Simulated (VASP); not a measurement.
Al4Ga3: single point with PBE

Al4Ga3:

```
Al Ga
1.0
     4.16105    2.40238    3.37586
    -4.16105    2.40238    3.37586
     0.00000   -4.80476    3.37586
Al Ga
4 3
Direct
  0.37500 0.37500 0.37500
  0.62500 0.62500 0.62500
  0.87472 0.87472 0.87472
  0.12528 0.12528 0.12528
  0.50000 0.50000 0.00000
  0.00000 0.50000 0.50000
  0.50000 0.00000 0.50000
```

The cell was generated, and may not be a known phase.

* Program: VASP 6.6.1
* Task: single point
* Functional: PBE
* Potentials or basis: VASP PAW PBE potentials, release 64 (Al, Ga_d)
* Cutoff: 500 eV
* k mesh: 3 × 3 × 3
* Occupations: gaussian, width 0.2 eV
* Spin: no spin polarisation
* Dipole correction: no
* Further INCAR settings: ALGO = Normal; EDIFF = 1e-06; NBANDS = 34

| Item | Value |
| --- | --- |
| Pressure | 0.4 GPa |
| Largest force | 0.036 eV/Å |
| Band gap on the k mesh | zero (an odd number of electrons rules out a gap without spin polarisation) |

Forces on the atoms (eV/Å):
```
Al   0.000  0.000  0.036
Al   0.000  0.000 -0.036
Al   0.000  0.000 -0.017
Al   0.000  0.000  0.017
Ga   0.000  0.000  0.000
Ga   0.000  0.000  0.000
Ga   0.000  0.000  0.000
```

Stress tensor (GPa, compression positive):
```
0.44 0.00 0.00
0.00 0.44 0.00
0.00 0.00 0.32
```

Levels at points of the mesh, in eV from the Fermi level:
```tsv
k point	band 22	band 23	band 24	band 25	band 26	band 27	band 28	band 29
(0.00, 0.00, 0.00)	-2.34	-1.81	-1.05	-0.70	-0.70	-0.44	1.76	1.76
```

Wall time 63 s on 1 thread of Intel(R) Xeon(R) Processor (Emerald Rapids), with other jobs on the host, peak memory 0.32 GiB.
